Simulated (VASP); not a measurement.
A run of VASP 6.6.1:

The input INCAR:

```
SYSTEM = Ti3Zn
PREC = Accurate
ENCUT = 520
EDIFF = 1E-6
ISMEAR = 0
SIGMA = 0.15
LREAL = .FALSE.
LASPH = .TRUE.
NELM = 100
ALGO = Fast
ISIF = 2
LWAVE = .FALSE.
LCHARG = .FALSE.
GGA = CA
NBANDS = 32
```

KPOINTS

```
Automatic mesh
0
G
  12 12 12
  0 0 0
```

Contents of POSCAR:

```
Ti3Zn
1.0
    3.8392407797      0.0343706601      0.0343706601
    0.0343706601      3.8392407797      0.0343706601
    0.0343706601      0.0343706601      3.8392407797
Ti Zn
3 1
Direct
    0.0000000000      0.5000000000      0.5000000000
    0.5000000000      0.0000000000      0.5000000000
    0.5000000000      0.5000000000      0.0000000000
    0.0000000000      0.0000000000      0.0000000000
```

Potentials or basis: VASP PAW LDA potentials, release 64 (Ti_sv, Zn).

The run is started by

```sh
$ cat potpaw_LDA.64/Ti_sv/POTCAR potpaw_LDA.64/Zn/POTCAR > POTCAR
$ mpirun -np 1 vasp_std > vasp.out
```

Hardware: 1 thread of Intel(R) Xeon(R) 6975P-C (Granite Rapids) (shared host).

**Question.** How long does it take, and how much memory?

**Answer.** It took 8.9 min on 1 thread of Intel(R) Xeon(R) 6975P-C (Granite Rapids), with other jobs on the host, peak memory 0.36 GiB. Counts: scf iterations 36, k points 189.
